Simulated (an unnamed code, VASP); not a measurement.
**Si: VASP beside the unnamed code**

File INCAR:

```
ALGO = Normal ; EDIFF = 1E-6
ENCUT = 500 ; GGA = PS
GGA_COMPAT = F ; ISIF = 2
ISMEAR = 0 ; LASPH = T
LCHARG = T ; LELF = T
LREAL = F ; LVHAR = T
LWAVE = F ; NBANDS = 11
NELM = 120 ; PREC = Accurate
SIGMA = 0.01
```

KPOINTS

```
k-points
0
Gamma
  10 10 10
```

File POSCAR:

```
Si
1.0
    0.0000000000      2.7711670390      2.6730548290
    2.7711670390      0.0000000000      2.6730548290
    2.7711670390      2.7711670390      0.0000000000
Si
2
Direct
    0.0000000000      0.0000000000      0.0000000000
    0.2500000000      0.2500000000      0.2500000000
```

Input for the unnamed code:

```yaml
crystal:
  lattice:
    - [0.0, 2.771167039, 2.673054829]
    - [2.771167039, 0.0, 2.673054829]
    - [2.771167039, 2.771167039, 0.0]
  atoms:
    - { symbol: Si, position: [0.0, 0.0, 0.0] }
    - { symbol: Si, position: [0.25, 0.25, 0.25] }
basis:
  ecutwfc: 600.0
kpoints:
  mp_grid: { grid: [10, 10, 10] }
  band_path:
    path:
      - [0.0, 0.0, 0.0]
      - [0.0, 0.0, 0.0]
      - [0.0, 0.0, 0.0]
      - [0.0, 0.0, 0.0]
      - [0.0, 0.0, 0.0]
      - [0.0, 0.0, 0.0]
      - [0.0, 0.0, 0.0]
      - [0.0, 0.0, 0.0]
      - [0.0, 0.0, 0.0]
      - [0.0, 0.0, 0.0]
      - [0.0, 0.0, 0.0]
      - [0.0, 0.0, 0.0]
      - [0.0, 0.0, 0.0]
      - [0.0, 0.0, 0.0]
      - [0.0, 0.0, 0.0]
      - [0.0, 0.0, 0.0]
      - [0.0, 0.0, 0.0]
      - [0.0, 0.0, 0.0]
      - [0.0, 0.0, 0.0]
      - [0.0, 0.0, 0.0]
      - [0.0, 0.0, 0.0]
      - [0.0, 0.0, 0.0]
      - [0.0, 0.0, 0.0]
      - [0.0, 0.0, 0.0]
      - [0.0, 0.0, 0.0]
      - [0.0, 0.0, 0.0]
      - [0.3, 0.3, 0.0]
      - [0.3166666667, 0.3166666667, 0.0]
      - [0.3333333333, 0.3333333333, 0.0]
      - [0.35, 0.35, 0.0]
      - [0.3666666667, 0.3666666667, 0.0]
      - [0.3833333333, 0.3833333333, 0.0]
      - [0.4, 0.4, 0.0]
      - [0.4166666667, 0.4166666667, 0.0]
      - [0.4333333333, 0.4333333333, 0.0]
      - [0.45, 0.45, 0.0]
      - [0.4666666667, 0.4666666667, 0.0]
      - [0.4833333333, 0.4833333333, 0.0]
      - [0.5, 0.5, 0.0]
      - [0.0, 0.3, 0.3]
      - [0.0, 0.3166666667, 0.3166666667]
      - [0.0, 0.3333333333, 0.3333333333]
      - [0.0, 0.35, 0.35]
      - [0.0, 0.3666666667, 0.3666666667]
      - [0.0, 0.3833333333, 0.3833333333]
      - [0.0, 0.4, 0.4]
      - [0.0, 0.4166666667, 0.4166666667]
      - [0.0, 0.4333333333, 0.4333333333]
      - [0.0, 0.45, 0.45]
      - [0.0, 0.4666666667, 0.4666666667]
      - [0.0, 0.4833333333, 0.4833333333]
      - [0.0, 0.5, 0.5]
      - [0.5, 0.5, 0.5]
      - [0.5, 0.5, 0.5]
      - [0.5, 0.5, 0.5]
      - [0.5, 0.5, 0.5]
      - [0.5, 0.5, 0.5]
      - [0.5, 0.5, 0.5]
      - [0.5, 0.5, 0.5]
      - [0.5, 0.5, 0.5]
      - [0.5, 0.5, 0.5]
      - [0.5, 0.5, 0.5]
      - [0.5, 0.5, 0.5]
      - [0.5, 0.5, 0.5]
      - [0.5, 0.5, 0.5]
      - [0.0, 0.0, 0.5]
      - [0.0, 0.0, 0.5]
      - [0.0, 0.0, 0.5]
      - [0.0, 0.0, 0.5]
      - [0.0, 0.0, 0.5]
      - [0.0, 0.0, 0.5]
      - [0.0, 0.0, 0.5]
      - [0.0, 0.0, 0.5]
      - [0.0, 0.0, 0.5]
      - [0.0, 0.0, 0.5]
      - [0.0, 0.0, 0.5]
      - [0.0, 0.0, 0.5]
      - [0.0, 0.0, 0.5]
    npoints: 1
hamiltonian:
  xc: pbesol
  pseudopotentials: { kind: paw }
scf:
  occupations: { method: gaussian, width: 0.01 }
  n_extra_bands: 5
output:
  eigenvalues: true
```

Alike in both runs: task single point; functional PBEsol; k mesh 10 × 10 × 10; occupations gaussian, width 0.01 eV; no spin polarisation.

```csv
,VASP,unnamed code
version,VASP 6.6.1,unnamed code
potentials or method,"VASP PAW PBE potentials, release 64 (Si)","scalar-relativistic, plane waves, PAW"
plane-wave cutoff (eV),500,600
valence electrons in the cell,8,8
```

```tsv
	VASP	unnamed code	unnamed code less VASP
gap on the k mesh at the Fermi level (eV)	0.14	0.14	+0.005
least direct gap on the mesh (eV)	2.26	2.27	+0.003
```

VASP's potentials were made for PBE, not for PBEsol.

Cost of the runs:

- unnamed code: 1 s of wall time on 4 threads of an Intel Xeon Platinum 8375C (Ice Lake), started by `dft run input.yaml --threads 4 --pin off --max-ram 8192MiB --backend cpu --events-out ev --progress --plain --runs-dir out`.

Each time is that of a single run on a host shared with other jobs, which can slow it. A run may also have computed things that aren't shown. The unnamed code was a development build. These times show the scale of the cost.
